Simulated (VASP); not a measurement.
# Re (Pm-3m) in VASP: further runs, part 2 of 3

VASP 6.6.1. The steps go on from the part before.

## Step 4: Electric field gradients, r2SCAN

POSCAR reads:

```
Re
1.0
    2.5803325610      0.0000000000      0.0000000000
    0.0000000000      2.5803325610      0.0000000000
    0.0000000000      0.0000000000      2.5803325610
Re
1
Direct
    0.0000000000      0.0000000000      0.0000000000
```

INCAR.step1 reads:

```
  ALGO = Normal
  EDIFF = 1E-5
  ENCUT = 580
  GGA = PE
  GGA_COMPAT = False
  ISMEAR = -1
  LASPH = True
  LCHARG = False
  LREAL = False
  LWAVE = True
  NBANDS = 10
  NELM = 120
  PREC = Accurate
  SIGMA = 0.08
```

INCAR.step2 reads:

```
  ALGO = Normal
  EDIFF = 1E-8
  ENCUT = 580
  GGA_COMPAT = False
  ISIF = 2
  ISMEAR = -1
  ISTART = 1
  LASPH = True
  LCHARG = False
  LEFG = True
  LMIXTAU = True
  LREAL = False
  LWAVE = False
  METAGGA = R2SCAN
  NBANDS = 10
  NELM = 120
  PREC = Accurate
  SIGMA = 0.08
```

KPOINTS reads:

```
k-points
0
Gamma
  12 12 12
```

Potentials or basis: VASP PAW PBE potentials, release 64 (Re).

Launch:

```console
$ cat potpaw_PBE.64/Re/POTCAR > POTCAR
$ cp INCAR.step1 INCAR
$ mpirun -np 1 vasp_std > vasp.out
$ cp INCAR.step2 INCAR
$ mpirun -np 1 vasp_std > vasp.out
```

OUTCAR:

```text
EDIFF = 1E-8
   ENCUT = 580
   ISIF = 2
   ISMEAR = -1
   ISTART = 1
   LASPH = True
   LREAL = False
   METAGGA = R2SCAN
   NELM = 120
   PREC = Accurate

 ion  position               nearest neighbor table
   1  0.000  0.000  0.000-

  LATTYP: Found a simple cubic cell.
 ALAT       =     2.5803325610

  Lattice vectors:

 A1 = (   2.5803325610,   0.0000000000,   0.0000000000)
 A2 = (   0.0000000000,   2.5803325610,   0.0000000000)
 A3 = (   0.0000000000,   0.0000000000,   2.5803325610)

Analysis of symmetry for initial positions (statically):
=====================================================================
 Subroutine PRICEL returns:
 Original cell was already a primitive cell.

 Routine SETGRP: Setting up the symmetry group for a
 simple cubic supercell.

 Subroutine GETGRP returns: Found 48 space group operations
 (whereof 48 operations were pure point group operations)
 out of a pool of 48 trial point group operations.

The static configuration has the point symmetry O_h .

Analysis of symmetry for dynamics (positions and initial velocities):
=====================================================================
 Subroutine PRICEL returns:
 Original cell was already a primitive cell.

 Routine SETGRP: Setting up the symmetry group for a
 simple cubic supercell.

 Subroutine GETGRP returns: Found 48 space group operations
 (whereof 48 operations were pure point group operations)
 out of a pool of 48 trial point group operations.

The dynamic configuration has the point symmetry O_h .

 Subroutine INISYM returns: Found 48 space group operations
 (whereof 48 operations are pure point group operations),
[... 147 lines left out ...]

 k-point     1 :       0.0000    0.0000    0.0000
  band No.  band energies     occupation
      1      -3.0859      2.00000
      2       0.8073      2.00000
      3       0.8073      2.00000
      4      10.1439      0.00000
      5      10.1439      0.00000
      6      10.1439      0.00000
      7      22.6584      0.00000
      8      22.6584      0.00000
      9      22.6584      0.00000
     10      29.1439      0.00000
[... 287 lines left out ...]
 k-point    24 :       0.4167    0.3333    0.0000
  band No.  band energies     occupation
      1       0.9293      2.00000
      2       1.9580      2.00000
      3       7.0161      0.00265
      4       7.1648      0.00041
      5       7.8348      0.00000
      6       9.2496      0.00000
      7      15.3609      0.00000
      8      21.1221      0.00000
      9      24.2775      0.00000
     10      28.5445      0.00000

 [... further k-points ...]
[... 5 lines left out ...]
  --------------------------------------------------------------------------------------
  -------------------------------------------------------------------------------------
  Total       -0.6105808     -0.6105808     -0.6105808      0.0000000      0.0000000     -0.0000000
  in kB      -56.9412040    -56.9412040    -56.9412040      0.0000000      0.0000000     -0.0000000
  external PRESSURE =     -56.9412040 kB  Pullay stress =       0.0000000 kB

 VOLUME and BASIS-vectors are now :
 -----------------------------------------------------------------------------
  energy-cutoff  :      580.00
  volume of cell :       17.18
      direct lattice vectors                 reciprocal lattice vectors
     2.580332561  0.000000000  0.000000000     0.387546945  0.000000000  0.000000000
     0.000000000  2.580332561  0.000000000     0.000000000  0.387546945  0.000000000
     0.000000000  0.000000000  2.580332561     0.000000000  0.000000000  0.387546945

 POSITION                                       TOTAL-FORCE (eV/Angst)
 -----------------------------------------------------------------------------------
      0.00000      0.00000      0.00000         0.000000      0.000000      0.000000
 -----------------------------------------------------------------------------------
    total drift:                               -0.000000     -0.000000     -0.000000

  FREE ENERGIE OF THE ION-ELECTRON SYSTEM (eV)
  ---------------------------------------------------
  free  energy   TOTEN  =       -51.0464865580 eV

  energy  without entropy=      -51.0210000420  energy(sigma->0) =      -51.03374330

 Electric field gradients (V/A^2)
---------------------------------------------------------------------
 ion       V_xx      V_yy      V_zz      V_xy      V_xz      V_yz
---------------------------------------------------------------------
   1       0.000     0.000     0.000     0.000     0.000     0.000
---------------------------------------------------------------------

 Electric field gradients after diagonalization (V/A^2)
 (convention: |V_zz| > |V_xx| > |V_yy|)
----------------------------------------------------------------------
 ion       V_xx      V_yy      V_zz     asymmetry (V_yy - V_xx)/ V_zz
----------------------------------------------------------------------
   1       0.000     0.000     0.000      -0.043
----------------------------------------------------------------------

           NMR quadrupolar parameters

 Cq : quadrupolar parameter    Cq=e*Q*V_zz/h
 eta: asymmetry parameters     (V_yy - V_xx)/ V_zz
 Q  : nuclear electric quadrupole moment in mb (millibarn)
----------------------------------------------------------------------
 ion       Cq(MHz)       eta       Q (mb)
----------------------------------------------------------------------
   1       0.000      -0.043       1.000
----------------------------------------------------------------------
```

It took 93 s on 1 thread of AMD EPYC (Zen 3), shared host; peak memory 0.11 GiB.

What came out:

```yaml
Free_energy: -51.0465 eV
Pressure: -5.7 GPa
Band_gap_on_the_k_mesh: zero (an odd number of electrons rules out a gap without spin polarisation)
Largest_electric_field_gradient_by_atom: under 0.05 V/Å² on every atom
```

Levels at points of the mesh, in eV from the Fermi level:
```tsv
k point	band 1	band 2	band 3	band 4	band 5	band 6
(0.00, 0.00, 0.00)	-9.57	-5.68	-5.68	3.66	3.66	3.66
(0.50, 0.00, 0.00)	-6.09	-4.71	-1.03	-0.03	-0.03	4.04
(0.50, 0.50, 0.00)	-6.49	-4.09	0.69	0.69	4.80	4.80
(0.50, 0.50, 0.50)	-4.89	-4.89	-4.89	6.41	6.41	8.73
```

Caveat: the cell stands under tension; the PAW data sets were made with another functional, which shifts forces and pressure a little; spin-orbit coupling is left out, which moves the levels of the heavy elements.

## Step 5: Electric field gradients, r2SCAN

POSCAR is that of step 4.

INCAR.step1 reads:

```
SYSTEM = Re
PREC = Accurate
ENCUT = 580
ISMEAR = -1
SIGMA = 0.08
LREAL = .FALSE.
LASPH = .TRUE.
NELM = 120
NBANDS = 10
GGA = PE
ALGO = Normal
EDIFF = 1E-5
LWAVE = .TRUE.
LCHARG = .FALSE.
GGA_COMPAT = .FALSE.
```

INCAR.step2 reads:

```
SYSTEM = Re
PREC = Accurate
ENCUT = 580
EDIFF = 1E-8
ISMEAR = -1
SIGMA = 0.08
LREAL = .FALSE.
LASPH = .TRUE.
NELM = 120
ALGO = Normal
ISIF = 2
LWAVE = .FALSE.
LCHARG = .FALSE.
METAGGA = R2SCAN
LMIXTAU = .TRUE.
LEFG = .TRUE.
NBANDS = 10
ISTART = 1
GGA_COMPAT = .FALSE.
```

KPOINTS reads:

```
regular mesh
0
G
  12 12 12
  0 0 0
```

Potentials or basis: VASP PAW PBE potentials, release 64 (Re).

Launch:

```console
$ cat potpaw_PBE.64/Re/POTCAR > POTCAR
$ cp INCAR.step1 INCAR
$ mpirun -np 1 vasp_std > vasp.out
$ cp INCAR.step2 INCAR
$ mpirun -np 1 vasp_std > vasp.out
```

OUTCAR:

```text
SYSTEM = Re
   PREC = Accurate
   ENCUT = 580
   EDIFF = 1E-8
   ISMEAR = -1
   LREAL = .FALSE.
   LASPH = .TRUE.
   NELM = 120
   ISIF = 2
   METAGGA = R2SCAN
   ISTART = 1

 ion  position               nearest neighbor table
   1  0.000  0.000  0.000-

  LATTYP: Found a simple cubic cell.
 ALAT       =     2.5803325610

  Lattice vectors:

 A1 = (   2.5803325610,   0.0000000000,   0.0000000000)
 A2 = (   0.0000000000,   2.5803325610,   0.0000000000)
 A3 = (   0.0000000000,   0.0000000000,   2.5803325610)

Analysis of symmetry for initial positions (statically):
=====================================================================
 Subroutine PRICEL returns:
 Original cell was already a primitive cell.

 Routine SETGRP: Setting up the symmetry group for a
 simple cubic supercell.

 Subroutine GETGRP returns: Found 48 space group operations
 (whereof 48 operations were pure point group operations)
 out of a pool of 48 trial point group operations.

The static configuration has the point symmetry O_h .

Analysis of symmetry for dynamics (positions and initial velocities):
=====================================================================
 Subroutine PRICEL returns:
 Original cell was already a primitive cell.

 Routine SETGRP: Setting up the symmetry group for a
 simple cubic supercell.

 Subroutine GETGRP returns: Found 48 space group operations
 (whereof 48 operations were pure point group operations)
 out of a pool of 48 trial point group operations.

The dynamic configuration has the point symmetry O_h .

 Subroutine INISYM returns: Found 48 space group operations
 (whereof 48 operations are pure point group operations),
 and found     1 'primitive' translations

[... 150 lines left out ...]
      3       0.8073      2.00000
      4      10.1439      0.00000
      5      10.1439      0.00000
      6      10.1439      0.00000
      7      22.6584      0.00000
      8      22.6584      0.00000
      9      22.6584      0.00000
     10      29.1439      0.00000
[... 287 lines left out ...]
 k-point    24 :       0.4167    0.3333    0.0000
  band No.  band energies     occupation
      1       0.9293      2.00000
      2       1.9580      2.00000
      3       7.0161      0.00265
      4       7.1648      0.00041
      5       7.8348      0.00000
      6       9.2496      0.00000
      7      15.3609      0.00000
      8      21.1221      0.00000
      9      24.2775      0.00000
     10      28.5445      0.00000

 [... further k-points ...]
[... 5 lines left out ...]
  --------------------------------------------------------------------------------------
  -------------------------------------------------------------------------------------
  Total       -0.6105808     -0.6105808     -0.6105808     -0.0000000     -0.0000000     -0.0000000
  in kB      -56.9412047    -56.9412047    -56.9412047     -0.0000000     -0.0000000     -0.0000000
  external PRESSURE =     -56.9412047 kB  Pullay stress =       0.0000000 kB

 VOLUME and BASIS-vectors are now :
 -----------------------------------------------------------------------------
  energy-cutoff  :      580.00
  volume of cell :       17.18
      direct lattice vectors                 reciprocal lattice vectors
     2.580332561  0.000000000  0.000000000     0.387546945  0.000000000  0.000000000
     0.000000000  2.580332561  0.000000000     0.000000000  0.387546945  0.000000000
     0.000000000  0.000000000  2.580332561     0.000000000  0.000000000  0.387546945

 POSITION                                       TOTAL-FORCE (eV/Angst)
 -----------------------------------------------------------------------------------
      0.00000      0.00000      0.00000         0.000000      0.000000      0.000000
 -----------------------------------------------------------------------------------
    total drift:                                0.000000      0.000000      0.000000

  FREE ENERGIE OF THE ION-ELECTRON SYSTEM (eV)
  ---------------------------------------------------
  free  energy   TOTEN  =       -51.0464865578 eV

  energy  without entropy=      -51.0210000417  energy(sigma->0) =      -51.03374330

 Electric field gradients (V/A^2)
---------------------------------------------------------------------
 ion       V_xx      V_yy      V_zz      V_xy      V_xz      V_yz
---------------------------------------------------------------------
   1       0.000     0.000     0.000    -0.000    -0.000     0.000
---------------------------------------------------------------------

 Electric field gradients after diagonalization (V/A^2)
 (convention: |V_zz| > |V_xx| > |V_yy|)
----------------------------------------------------------------------
 ion       V_xx      V_yy      V_zz     asymmetry (V_yy - V_xx)/ V_zz
----------------------------------------------------------------------
   1       0.000     0.000     0.000      -0.006
----------------------------------------------------------------------

           NMR quadrupolar parameters

 Cq : quadrupolar parameter    Cq=e*Q*V_zz/h
 eta: asymmetry parameters     (V_yy - V_xx)/ V_zz
 Q  : nuclear electric quadrupole moment in mb (millibarn)
----------------------------------------------------------------------
 ion       Cq(MHz)       eta       Q (mb)
----------------------------------------------------------------------
   1       0.000      -0.006       1.000
----------------------------------------------------------------------
```

OSZICAR.step1:

```text
N       E                     dE             d eps       ncg     rms          rms(c)
DAV:   1     0.838658617018E+01    0.83866E+01   -0.35089E+03  2620   0.792E+02
DAV:   2    -0.109896173312E+02   -0.19376E+02   -0.18171E+02  2566   0.152E+02
DAV:   3    -0.115465943095E+02   -0.55698E+00   -0.52923E+00  2748   0.499E+01
DAV:   4    -0.115522897834E+02   -0.56955E-02   -0.56908E-02  2726   0.272E+00
DAV:   5    -0.115523109306E+02   -0.21147E-04   -0.21139E-04  2564   0.610E-02    0.244E+01
DAV:   6    -0.111787400251E+02    0.37357E+00   -0.42271E-01  2680   0.151E+01    0.104E+01
DAV:   7    -0.110691024813E+02    0.10964E+00   -0.26147E-01  2688   0.115E+01    0.339E-01
DAV:   8    -0.110648582807E+02    0.42442E-02   -0.29570E-03  2242   0.567E-01    0.963E-02
DAV:   9    -0.110647698719E+02    0.88409E-04   -0.14406E-04  2318   0.101E-01    0.216E-02
DAV:  10    -0.110647743353E+02   -0.44633E-05   -0.92706E-06  1514   0.242E-02
   1 F= -.11064774E+02 E0= -.11050847E+02  d E =-.278546E-01
```

Wall time 46 s (1 thread of Intel Xeon 8481C, shared host); peak memory 0.14 GiB.

What came out:

| Item | Value |
| --- | --- |
| Free energy | -51.0465 eV |
| Pressure | -5.7 GPa |
| Band gap on the k mesh | zero (an odd number of electrons rules out a gap without spin polarisation) |
| Largest electric field gradient by atom | under 0.05 V/Å² on every atom |

Levels at points of the mesh, in eV from the Fermi level:
```tsv
k point	band 1	band 2	band 3	band 4	band 5	band 6	band 7	band 8
(0.00, 0.00, 0.00)	-9.57	-5.68	-5.68	3.66	3.66	3.66	16.17	16.17
(0.50, 0.00, 0.00)	-6.09	-4.71	-1.03	-0.03	-0.03	4.04	8.54	15.75
(0.50, 0.50, 0.00)	-6.49	-4.09	0.69	0.69	4.80	4.80	6.14	14.32
(0.50, 0.50, 0.50)	-4.89	-4.89	-4.89	6.41	6.41	8.73	11.96	11.96
```

Caveat: the cell stands under tension; the PAW data sets were made with another functional, which shifts forces and pressure a little; spin-orbit coupling is left out, which moves the levels of the heavy elements.

(Continued in part 3 of 3.)
